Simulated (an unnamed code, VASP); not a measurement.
**One calculation of TaC, two programs**

The input POSCAR:

```
TaC
1.0
    0.0000000000      2.2230000000      2.2230000000
    2.2230000000      0.0000000000      2.2230000000
    2.2230000000      2.2230000000      0.0000000000
Ta C
1 1
Direct
    0.0000000000      0.0000000000      0.0000000000
    0.5000000000      0.5000000000      0.5000000000
```

The input INCAR.step1:

```
SYSTEM = TaC
PREC = Accurate
ENCUT = 770
ISMEAR = -1
SIGMA = 0.15
LREAL = .False.
LASPH = .True.
NELM = 120
NBANDS = 16
GGA = PE
ALGO = Normal
EDIFF = 1E-5
LWAVE = .True.
LCHARG = .False.
GGA_COMPAT = .False.
```

The input INCAR.step2:

```
SYSTEM = TaC
PREC = Accurate
ENCUT = 770
EDIFF = 1E-6
ISMEAR = -1
SIGMA = 0.15
LREAL = .False.
LASPH = .True.
NELM = 120
ALGO = Normal
ISIF = 2
LWAVE = .False.
LCHARG = .False.
METAGGA = R2SCAN
LMIXTAU = .True.
NBANDS = 16
ISTART = 1
GGA_COMPAT = .False.
```

Contents of KPOINTS:

```
Automatic mesh
0
Gamma
  7 7 7
  0 0 0
```

Input for the unnamed code:

```yaml
crystal:
  lattice:
    - [0.0, 2.223, 2.223]
    - [2.223, 0.0, 2.223]
    - [2.223, 2.223, 0.0]
  atoms:
    - { symbol: Ta, position: [0.0, 0.0, 0.0] }
    - { symbol: C, position: [0.5, 0.5, 0.5] }
basis:
  ecutwfc: 500.0
kpoints:
  mp_grid:
    grid: [7, 7, 7]
hamiltonian:
  xc: r2scan
  pseudopotentials:
    kind: paw
scf:
  occupations:
    method: fermi_dirac
    width: 0.15
output:
  forces: true
  stress: true
```

Alike in both runs: task single point; functional r2SCAN; k mesh 7 × 7 × 7; occupations fermi-dirac, width 0.15 eV; no spin polarisation.

```csv
,VASP,unnamed code
version,VASP 6.6.1,unnamed code
potentials or method,"VASP PAW PBE potentials, release 64 (Ta_sv_GW, C), cutoff 770 eV","plane waves, PAW"
valence electrons in the cell,17,17
```

The unnamed code gave:

```
pressure (GPa) : 3.8
```

Q: Estimate VASP's values.

A: Pressure (GPa): 3.7.

VASP's potentials were made for PBE, not for r2SCAN. The functional is the same, so the differences come from potentials, cutoffs and numerics.

Neither program's run includes spin-orbit coupling.
